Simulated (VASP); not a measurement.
FrBr: single point with PBE

The system is FrBr.

```
CELL_PARAMETERS angstrom
0.00000 4.42372 4.42372
4.42372 0.00000 4.42372
4.42372 4.42372 0.00000
ATOMIC_POSITIONS crystal
Fr 0.00000 0.00000 0.00000
Br 0.25000 0.25000 0.25000
```

```
Program                : VASP 6.6.1
Task                   : single point
Functional             : PBE
Potentials or basis    : VASP PAW PBE potentials, release 64 (Fr_sv, Br)
Cutoff                 : 500 eV
k mesh                 : 4 × 4 × 4
Occupations            : gaussian, width 0.05 eV
Spin                   : no spin polarisation
Dipole correction      : no
Further INCAR settings : ALGO = Normal; EDIFF = 1e-06; NBANDS = 15
```

| Property | Result |
| --- | --- |
| Pressure | -0.8 GPa |
| Band gap on the k mesh | 3.45 eV (least direct gap 3.56 eV) |

Levels at points of the mesh, in eV from the valence-band top:
```
           k point  band 5  band 6  band 7  band 8  band 9  band 10  band 11  band 12
(0.00, 0.00, 0.00)   -5.79   -0.11   -0.11   -0.11    3.45     6.92     6.92     7.42
(0.50, 0.00, 0.00)   -5.81   -0.17   -0.06   -0.06    5.05     5.71     6.63     6.63
(0.50, 0.50, 0.00)   -5.78   -0.27    0.00    0.00    5.37     5.66     6.67     7.22
```

Wall time 22 s on 1 thread of Intel(R) Xeon(R) 6975P-C (Granite Rapids) (shared host), peak memory 0.32 GiB.

Caveat: spin-orbit coupling is left out, which moves the levels of the heavy elements. A k mesh can miss the band edges.
